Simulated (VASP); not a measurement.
Write the native input for VASP 6.6.1 that does the following.

| Property | Result |
| --- | --- |
| Task | single point |
| Functional | PBE |
| Potentials or basis | VASP PAW PBE potentials, release 64 (Si, Mo_sv) |
| Cutoff | 500 eV |
| k mesh | 4 × 4 × 3 |
| Occupations | gaussian, width 0.2 eV |
| Spin | no spin polarisation |
| Dipole correction | no |
| Further INCAR settings | ALGO = Normal; EDIFF = 1e-06; NBANDS = 38 |

The structure of Si4Mo3 lies in POSCAR:

```
Si4Mo3
1.0
    4.4934708968      0.0000000000      0.0000000000
   -2.2467354484      3.8914599478      0.0000000000
    0.0000000000      0.0000000000      7.8474795662
Si Mo
4 3
Direct
    0.3333333333      0.6666666667      0.1663616228
    0.6666666667      0.3333333333      0.1663616228
    0.6666666667      0.3333333333      0.8336383772
    0.3333333333      0.6666666667      0.8336383772
    0.3333333333      0.6666666667      0.5000000000
    0.6666666667      0.3333333333      0.5000000000
    0.0000000000      0.0000000000      0.5000000000
```

The cell was generated, and may not be a known phase.

These files were run (other wordings do the same):

INCAR

```
SYSTEM = Si4Mo3
PREC     = Accurate       ! precision mode
ENCUT    = 500            ! plane-wave cutoff, eV
EDIFF    = 1E-6           ! SCF threshold, eV
ISMEAR   = 0              ! smearing method
SIGMA    = 0.2            ! smearing width, eV
LREAL    = .False.        ! projectors in reciprocal space
LASPH    = .True.         ! aspherical terms in the spheres
NELM     = 120            ! most SCF steps
ALGO     = Normal         ! electronic algorithm
ISIF     = 2              ! what is computed and relaxed
LWAVE    = .False.        ! write WAVECAR
LCHARG   = .False.        ! write CHGCAR
GGA      = PE             ! functional
NBANDS   = 38             ! bands
GGA_COMPAT= .False.
```

KPOINTS

```
Automatic mesh
0
Gamma
  4 4 3
  0 0 0
```

Potentials or basis: VASP PAW PBE potentials, release 64 (Si, Mo_sv).

The run is started by

```bash
$ cat potpaw_PBE.64/Si/POTCAR potpaw_PBE.64/Mo_sv/POTCAR > POTCAR
$ mpirun -np 1 vasp_std > vasp.out
```

It gave:

* Pressure: -0.1 GPa
* Largest force: 0.025 eV/Å
* Band gap on the k mesh: zero (bands 29 and 30 overlap by 0.83 eV)

Caveat: the k points lie up to 0.40 Å⁻¹ apart, too coarse for converged energies and pressures of a metal.

Wall time 50 s on 1 thread of Intel Xeon 8481C, on a shared host, peak memory 0.26 GiB.
